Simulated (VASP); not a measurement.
Here is a VASP 6.6.1 calculation.

Contents of INCAR:

```
SYSTEM = Cr
AGGAC    = 1.0          
AGGAX    = 1.0          
ALDAC    = 0.0          
ALDAX    = 1.0          
ALGO     = Normal         ! electronic algorithm
EDIFF    = 1E-6           ! SCF threshold, eV
ENCUT    = 520            ! plane-wave cutoff, eV
GGA      = B5             ! functional
ISIF     = 2              ! what is computed and relaxed
ISMEAR   = -1             ! smearing method
LASPH    = .True.         ! aspherical terms in the spheres
LCHARG   = .True.         ! write CHGCAR
LELF     = .True.         ! ELF
LREAL    = .False.        ! projectors in reciprocal space
LVHAR    = .True.       
LWAVE    = .False.        ! write WAVECAR
NBANDS   = 19             ! bands
NELM     = 80             ! most SCF steps
PREC     = Accurate       ! precision mode
SIGMA    = 0.1            ! smearing width, eV
```

KPOINTS

```
k-points
0
Gamma
  17 17 9
  0 0 0
```

The input POSCAR:

```
Cr
1.0
   -1.8318572424      1.8318192847      1.2520625718
    1.8318192847     -1.8318572424      1.2520625718
    2.9705503815      2.9705503815     -1.2521320913
Cr
2
Direct
    0.9999954276      0.0000045724      0.0000000000
    0.7500045724      0.2499954276      0.5000000000
```

Potentials or basis: VASP PAW PBE potentials, release 64 (Cr_pv).

Launch:

```console
$ cat potpaw_PBE.64/Cr_pv/POTCAR > POTCAR
$ mpirun -np 1 vasp_std > vasp.out
```

What does it give for the band gap on the k mesh?

Zero (bands 12 and 13 overlap by 0.80 eV).

Predict the pressure.

-19.7 GPa.

Stress tensor (GPa, compression positive):
```
-19.72  -0.82   0.00
 -0.82 -19.72   0.00
  0.00   0.00 -19.70
```

Caveat: the cell stands under tension; the PAW data sets were made with another functional, which shifts forces and pressure a little; the run has no spin polarisation. Spin polarisation is off, so any magnetic state and its effect on volume and gap are missing.

Time and hardware: the BLYP single point behind this (2 atoms in its input) took 4.6 min (wall time) on one MPI rank of Intel Xeon 8481C. The host was shared with other jobs.
